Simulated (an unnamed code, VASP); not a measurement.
# Ti6C in VASP and in the unnamed code

```
Ti C
1.0
     5.21188    0.00000    0.00000
    -2.60594    4.51362    0.00000
     0.00000    0.00000    4.21668
Ti C
6 1
Direct
  0.32812 0.00000 0.50000
  0.00000 0.32812 0.50000
  0.67188 0.67188 0.50000
  0.67188 0.00000 0.50000
  0.00000 0.67188 0.50000
  0.32812 0.32812 0.50000
  0.00000 0.00000 0.00000
```

Alike in both runs: task relaxation of cell and atoms; functional PBE; k mesh 6 × 6 × 4; occupations gaussian, width 0.1 eV; no spin polarisation.

|  | VASP | unnamed code |
| --- | --- | --- |
| version | VASP 6.6.1 | unnamed code |
| potentials or method | VASP PAW PBE potentials, release 64 (Ti_sv, C), cutoff 600 eV | scalar-relativistic, plane waves, PAW |
| valence electrons in the cell | 76 | 76 |

The unnamed code gave:

| Item | Value |
| --- | --- |
| gap on the k mesh at the Fermi level, each at its own relaxed structure (eV) | none |
| relaxed volume (Å³/atom) | 17.90 |
| relaxed length of the cell vector where the two differ most in proportion (Å) | 7.592 |

Which values does VASP return?

gap on the k mesh at the Fermi level, each at its own relaxed structure (eV): none; relaxed volume (Å³/atom): 17.61; relaxed length of the cell vector where the two differ most in proportion (Å): 7.524.

A gap of «none» marks a metal or a gap that the smearing closes.

The k mesh is coarse, so the values compare programs but aren't converged. Noted on VASP's run: the volume moved by over 15 %.

Cost of the runs:

|  | VASP | unnamed code |
| --- | --- | --- |
| wall time | not given | 6.2 min |
| run on | 1 core | 1 thread |
| processor | Intel Xeon 6975P-C (Granite Rapids) | Intel Xeon at 2.5 GHz (Skylake/Cascade Lake) |
| launch command | `mpirun -np 1 vasp_std > vasp.out` | `dft run input.yaml --threads 1 --pin off --max-ram 2560MiB --backend cpu --events-out ev --progress --plain --runs-dir out` |

Each run was timed once on a shared host, so it is rough. The unnamed code's time covers its whole relaxation, of 22 steps. The unnamed code was a development build. These times show the scale of the cost.
